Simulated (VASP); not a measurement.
Here is a VASP 6.6.1 calculation.

INCAR

```
SYSTEM = Sr2SO
  ALGO = Normal
  EDIFF = 1E-6
  ENCUT = 600
  GGA = PE
  GGA_COMPAT = .False.
  ISIF = 2
  ISMEAR = 0
  IVDW = 12
  LASPH = .True.
  LCHARG = .False.
  LREAL = .False.
  LWAVE = .False.
  NBANDS = 24
  NELM = 120
  PREC = Accurate
  SIGMA = 0.1
```

File KPOINTS:

```
k-points
0
Gamma
  2 2 1
  0 0 0
```

The input POSCAR:

```
Sr2SO
1.0
    4.0432370000      0.0000000000      0.0000000000
    0.0000000000      4.0432370000      0.0000000000
    0.0000000000      0.0000000000      5.7180000000
Sr S O
2 1 1
Direct
    0.0000000000      0.0000000000      0.0000000000
    0.5000000000      0.5000000000      0.5000000000
    0.0000000000      0.0000000000      0.5000000000
    0.5000000000      0.5000000000      0.0000000000
```

Potentials or basis: VASP PAW PBE potentials, release 64 (Sr_sv, S, O).

Run with:

```bash
$ cat potpaw_PBE.64/Sr_sv/POTCAR potpaw_PBE.64/S/POTCAR potpaw_PBE.64/O/POTCAR > POTCAR
$ mpirun -np 1 vasp_std > vasp.out
```

(1) Estimate the band gap on the k mesh.

(2) What does it give for the dispersion energy per atom?

(3) What does it give for the pressure?

Answers

(1) 1.91 eV.

(2) -0.257 eV.

(3) 4.6 GPa.

Caveat: the k points lie up to 1.10 Å⁻¹ apart, too coarse for converged energies, forces and pressures.

Run time: the PBE+D3(BJ) single point behind this (4 atoms in its input) needed 10 s of wall time on one MPI rank of Intel Xeon (Emerald Rapids). The host was shared with other jobs.
